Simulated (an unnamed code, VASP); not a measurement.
Two plane-wave programs on C26N

```
N C
1.0
     4.93307   -4.27216    0.00000
    -6.16633   -2.13608    0.00000
     0.00000    0.00000   -8.46545
N C
1 26
Direct
  0.77649 0.80636 0.75000
  0.14248 0.71466 0.75000
  0.72642 0.57964 0.75000
  0.29612 0.44871 0.75000
  0.84454 0.26562 0.75000
  0.42611 0.14514 0.75000
  0.99855 0.99314 0.75000
  0.57111 0.85655 0.25000
  0.14257 0.71371 0.25000
  0.71394 0.57084 0.25000
  0.28544 0.42803 0.25000
  0.85682 0.28510 0.25000
  0.42826 0.14223 0.25000
  0.99964 0.99942 0.25000
  0.34332 0.69435 0.75000
  0.90324 0.51395 0.75000
  0.48099 0.38976 0.75000
  0.04835 0.24062 0.75000
  0.59328 0.07283 0.75000
  0.18648 0.95291 0.75000
  0.52349 0.61852 0.25000
  0.09492 0.47560 0.25000
  0.66634 0.33274 0.25000
  0.23778 0.18991 0.25000
  0.80915 0.04701 0.25000
  0.38066 0.90417 0.25000
  0.95206 0.76133 0.25000
```

Alike in both runs: functional PBE; k mesh 4 × 4 × 3; occupations gaussian, width 0.1 eV; no spin polarisation.

The unnamed code relaxed the structure, and its values are those at the end. VASP's run is a single point on that final structure, the one shown.

|  | VASP | unnamed code |
| --- | --- | --- |
| version | VASP 6.6.1 | unnamed code |
| potentials or method | VASP PAW PBE potentials, release 64 (N, C) | scalar-relativistic, plane waves, PAW |
| plane-wave cutoff (eV) | 520 | 420 |
| valence electrons in the cell | 109 | 109 |

```tsv
	VASP	unnamed code	unnamed code less VASP
gap on the k mesh at the Fermi level (eV)	none	none	-
rms of the force components (eV/Å)	0.012	0.002	-0.0105
```

A gap of «none» marks a metal or a gap that the smearing closes.

Run times:

|  | unnamed code | VASP |
| --- | --- | --- |
| wall time | 94 s | not given |
| run on | 4 threads | 1 core |
| processor | Arm Neoverse V1 | AMD EPYC 9R45 (Zen 5) |
| launch command | `dft run input.yaml --threads 4 --pin off --max-ram 8192MiB --backend cpu --events-out ev --progress --plain --runs-dir out` | `mpirun -np 1 vasp_std > vasp.out` |

Each time is that of a single run on a host shared with other jobs, which can slow it. The unnamed code's time covers its whole relaxation, of 7 steps. The unnamed code was a development build. These times show the scale of the cost.
